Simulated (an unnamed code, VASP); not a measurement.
## Sn: VASP beside the unnamed code

File INCAR:

```
SYSTEM = Sn
  PREC = Accurate
  ENCUT = 500
  EDIFF = 1E-6
  ISMEAR = 0
  SIGMA = 0.1
  LREAL = .FALSE.
  LASPH = .TRUE.
  NELM = 120
  ALGO = Normal
  ISIF = 2
  LWAVE = .FALSE.
  LCHARG = .FALSE.
  GGA = PS
  NBANDS = 21
  GGA_COMPAT = .FALSE.
```

File KPOINTS:

```
Automatic mesh
0
G
  12 12 12
  0 0 0
```

POSCAR

```
Sn
1.0
    0.0000000000      3.2702054692      3.2702054692
    3.2702054692      0.0000000000      3.2702054692
    3.2702054692      3.2702054692      0.0000000000
Sn
2
Direct
    0.0000000000      0.0000000000      0.0000000000
    0.2500000000      0.2500000000      0.2500000000
```

Input for the unnamed code:

```yaml
crystal:
  lattice:
    - [0.0, 3.2702054692, 3.2702054692]
    - [3.2702054692, 0.0, 3.2702054692]
    - [3.2702054692, 3.2702054692, 0.0]
  atoms:
    - { symbol: Sn, position: [0.0, 0.0, 0.0] }
    - { symbol: Sn, position: [0.25, 0.25, 0.25] }
basis:
  ecutwfc: 600.0
kpoints:
  mp_grid: { grid: [12, 12, 12] }
hamiltonian:
  xc: pbesol
scf:
  occupations: { method: gaussian, width: 0.1 }
output:
  forces: true
  stress: true
  eigenvalues: true
```

Alike in both runs: task single point; functional PBEsol; k mesh 12 × 12 × 12; occupations gaussian, width 0.1 eV; no spin polarisation.

|  | VASP | unnamed code |
| --- | --- | --- |
| version | VASP 6.6.1 | unnamed code |
| potentials or method | VASP PAW PBE potentials, release 64 (Sn_d) | scalar-relativistic, plane waves, PAW |
| plane-wave cutoff (eV) | 500 | 600 |
| valence electrons in the cell | 28 | 28 |

VASP gave:

```
gap on the k mesh at the Fermi level (eV) : none
pressure (GPa)                            : -0.1
```

**Question.** What did the unnamed code give for the same quantities?

**Answer.** gap on the k mesh at the Fermi level (eV): none; pressure (GPa): 0.0.

VASP's potentials were made for PBE, not for PBEsol. A gap of «none» marks a metal or a gap that the smearing closes.

Run times:

- unnamed code: 7.9 s of wall time on 2 threads of an Arm Neoverse N1, started by `dft run input.yaml --threads 2 --pin off --max-ram 5120MiB --backend cpu --events-out ev --progress --plain --runs-dir out`.

Each run was timed once on a host shared with other jobs, which can slow it. A run may also have computed things that aren't shown. The unnamed code was a development build. These times show the scale of the cost.
